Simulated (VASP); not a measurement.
A run of VASP 6.6.1:

The input INCAR:

```
PREC     = Accurate       # precision mode
ENCUT    = 520            # plane-wave cutoff, eV
EDIFF    = 1E-6           # SCF threshold, eV
ISMEAR   = 0              # smearing method
SIGMA    = 0.15           # smearing width, eV
LREAL    = F              # projectors in reciprocal space
LASPH    = T              # aspherical terms in the spheres
NELM     = 80             # most SCF steps
ALGO     = Fast           # electronic algorithm
ISIF     = 2              # what is computed and relaxed
LWAVE    = F              # write WAVECAR
LCHARG   = F              # write CHGCAR
GGA      = PS             # functional
NBANDS   = 18             # bands
```

The input KPOINTS:

```
Automatic mesh
0
Gamma
  24 24 12
```

Contents of POSCAR:

```
Cu
1.0
    2.6354605366      0.0000000000      0.0000000000
   -1.3177302683      2.2823757754      0.0000000000
    0.0000000000      0.0000000000      3.7835653200
Cu
2
Direct
    0.3333333333      0.6666666667      0.2500000000
    0.6666666667      0.3333333333      0.7500000000
```

Potentials or basis: VASP PAW PBE potentials, release 64 (Cu).

The run is started by

```bash
$ cat potpaw_PBE.64/Cu/POTCAR > POTCAR
$ mpirun -np 1 vasp_std > vasp.out
```

Hardware: 1 thread of Intel Xeon 8259CL, with other jobs on the host.

How long does it take, and how much memory?

Wall time 5.4 min on 1 thread of Intel Xeon 8259CL, on a shared host, peak memory 0.22 GiB. Counts: scf iterations 14, k points 427.
